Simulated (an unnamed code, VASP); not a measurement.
One calculation of MnO2, two programs

File INCAR:

```
SYSTEM = MnO2
PREC = Accurate ; ENCUT = 520
EDIFF = 1E-6 ; ISMEAR = -1
SIGMA = 0.05 ; LREAL = .False.
LASPH = .True. ; NELM = 150
ALGO = Normal ; ISIF = 2
LWAVE = .False. ; LCHARG = .False.
ISPIN = 2 ; MAGMOM = 4 0 0
LORBIT = 11 ; LMAXMIX = 4
GGA = PS ; IBRION = 2
NSW = 60 ; EDIFFG = -0.01
LUSENCCL = .False.
```

KPOINTS

```
regular mesh
0
Gamma
  9 9 5
  0 0 0
```

The input POSCAR:

```
MnO2
1.0
    2.8565781804      0.0000000000      0.0000000000
   -1.4282890902      2.4738692722      0.0000000000
    0.0000000000      0.0000000000      4.6934015401
Mn O
1 2
Direct
    0.0000000000      0.0000000000      0.5000000000
    0.3333333333      0.6666666667      0.7062925700
    0.6666666667      0.3333333333      0.2937074300
```

File input.yaml:

```yaml
crystal:
  lattice:
    - [2.8565781804, 0.0, 0.0]
    - [-1.4282890902, 2.4738692722, 0.0]
    - [0.0, 0.0, 4.6934015401]
  atoms:
    - { symbol: Mn, position: [0.0, 0.0, 0.5], spin: 4.0 }
    - { symbol: O, position: [0.3333333333, 0.6666666667, 0.70629257] }
    - { symbol: O, position: [0.6666666667, 0.3333333333, 0.29370743] }
hamiltonian:
  xc: pbesol
  pseudopotentials: { kind: paw }
magnetization:
  spin_polarized: true
kpoints:
  mp_grid: { grid: [9, 9, 5] }
scf:
  occupations: { method: fermi_dirac, width: 0.05 }
output:
  forces: true
  stress: true
  eigenvalues: true
relax:
  f_tol: 0.01
  max_steps: 40
```

Alike in both runs: task relaxation of the atoms; functional PBEsol; k mesh 9 × 9 × 5; occupations fermi-dirac, width 0.05 eV; collinear spin.

|  | VASP | unnamed code |
| --- | --- | --- |
| version | VASP 6.6.1 | unnamed code |
| potentials or method | VASP PAW PBE potentials, release 64 (Mn_pv, O) | unnamed-code PAW |
| plane-wave cutoff (eV) | 520 | 420 |
| valence electrons in the cell | 25 | 27 |

The unnamed code gave:

```
gap on the k mesh at the Fermi level, each at its own relaxed structure (eV) : 0.73
net moment per atom (μB)                                                     : 1.00
size of the moment on the site where the two differ most (μB)                : 2.48
```

Q: What did VASP give for the same quantities?

A: gap on the k mesh at the Fermi level, each at its own relaxed structure (eV): 0.71; net moment per atom (μB): 1.00; size of the moment on the site where the two differ most (μB): 2.83.

VASP's potentials were made for PBE, not for PBEsol. Site moments also hang on the region over which each program counts them. VASP's potentials hold 25 valence electrons a cell and the unnamed code's 27, so a difference there can come from the potentials and not from the codes.

Noted on the unnamed code's run: odd divisions of the mesh miss points on the zone boundary, where band edges often lie, so the gap on the mesh can be too wide.

Run times:

- unnamed code: 18 s of wall time on 2 threads of an Intel Xeon at 2.5 GHz (Skylake/Cascade Lake), started by `dft run input.yaml --threads 2 --pin off --max-ram 5632MiB --backend cpu --events-out ev --progress --plain --runs-dir out`.

Each time is that of a single run on a host shared with other jobs, which can slow it. The unnamed code's time covers its whole relaxation, of 4 steps. The unnamed code was a development build. These times show the scale of the cost.
